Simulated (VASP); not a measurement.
Runs of VASP 6.6.1 on HoS4. The structure is that of space group Pm-3m (No. 221), or close to it. The cells are those of the table. The cell was generated, and may not be a known phase.

```csv
task,cell,k mesh,gap on the mesh (eV),pressure (GPa)
relaxation of cell and atoms,"relaxed from a = 5.191 Å, 5 atoms",8 × 8 × 8,none,0.0
single point,"a = 5.194 Å, 5 atoms",8 × 8 × 8,none,0.1
single point,"a = 5.080 Å, 5 atoms",4 × 4 × 4,none,(a)
single point,"a = 5.191 Å, 5 atoms",4 × 4 × 4,none,0.2
```

Alike in all rows: level PBE; potentials or basis VASP PAW PBE potentials, release 64 (Ho_3, S), 4f in core; no spin polarisation; cutoff (eV) 500; smearing gaussian 0.1 eV.

**Question.** Estimate the missing entries.

**Answer.** (a) 3.5.

Caveats: spin-orbit coupling is left out, which moves the levels of the heavy elements; the 4f electrons are frozen in the core, so they carry no moment and show no levels; the run has no spin polarisation; the cell stands under pressure (at least some runs).

A k mesh can miss the band edges, and the runs leave out spin-orbit coupling on Ho.

A gap of «none» marks levels without a gap at the run's occupations.

Wall-clock times with 5 atoms in the input: PBE single point (3 runs), 29 to 92 s each; PBE cell relaxation, 1.9 min. They ran on one MPI rank of AMD EPYC 9R45 (Zen 5). Launch command: `mpirun -np 1 vasp_std > vasp.out`. This isn't a like-for-like benchmark. The hosts were shared with other jobs.
